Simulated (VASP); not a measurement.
Set up this calculation in VASP 6.6.1, as the native input.

| Item | Value |
| --- | --- |
| Task | relaxation of cell and atoms |
| Functional | PBE |
| Potentials or basis | VASP PAW PBE potentials, release 64 (In_d, Sb) |
| Cutoff | 600 eV |
| k mesh | 12 × 12 × 16 |
| Occupations | gaussian, width 0.1 eV |
| Spin | no spin polarisation |
| Dipole correction | no |
| Further INCAR settings | ALGO = Normal; EDIFF = 1e-07; IBRION = 2; EDIFFG = -0.01; NSW = 100; ISIF = 3 |

The structure of InSb2 lies in POSCAR:

```
InSb2
1.0
    5.7506457202      0.0000000000      0.0000000000
   -2.8753228601      4.9802052819      0.0000000000
    0.0000000000      0.0000000000      3.0371072301
In Sb
1 2
Direct
    0.0000000000      0.0000000000      0.5000000000
    0.3333333333      0.6666666667      0.5000000000
    0.6666666667      0.3333333333      0.5000000000
```

The cell was generated, and may not be a known phase.

The input as run:

INCAR

```
PREC     = Accurate       # precision mode
ENCUT    = 600            # plane-wave cutoff, eV
EDIFF    = 1E-7           # SCF threshold, eV
ISMEAR   = 0              # smearing method
SIGMA    = 0.1            # smearing width, eV
LREAL    = False          # projectors in reciprocal space
LASPH    = True           # aspherical terms in the spheres
NELM     = 80             # most SCF steps
ALGO     = Normal         # electronic algorithm
ISIF     = 3              # what is computed and relaxed
LWAVE    = False          # write WAVECAR
LCHARG   = False          # write CHGCAR
GGA      = PE             # functional
IBRION   = 2              # ionic algorithm
NSW      = 100            # ionic steps
EDIFFG   = -0.01          # ionic threshold
```

KPOINTS

```
regular mesh
0
Gamma
  12 12 16
```

Potentials or basis: VASP PAW PBE potentials, release 64 (In_d, Sb).

The run is started by

```bash
$ cat potpaw_PBE.64/In_d/POTCAR potpaw_PBE.64/Sb/POTCAR > POTCAR
$ mpirun -np 1 vasp_std > vasp.out
```

Results of the run:

| Item | Value |
| --- | --- |
| Relaxed volume | 28.76 Å³/atom |
| Relaxed cell | a = 5.706 Å, b = 5.706 Å, c = 3.061 Å, α = 90.00°, β = 90.00°, γ = 120.00° |
| Space group after relaxing (to 0.1 Å) | P6/mmm (No. 191) |
| Energy gained by relaxing | 2.1 meV/atom |
| Ionic steps | 5 |
| Pressure after relaxing | 0.0 GPa |

Caveat: the highest band is partly filled, so the run has too few bands.

Run time: 15 min on 1 thread of Intel Xeon 8259CL (shared host), peak memory 0.47 GiB.
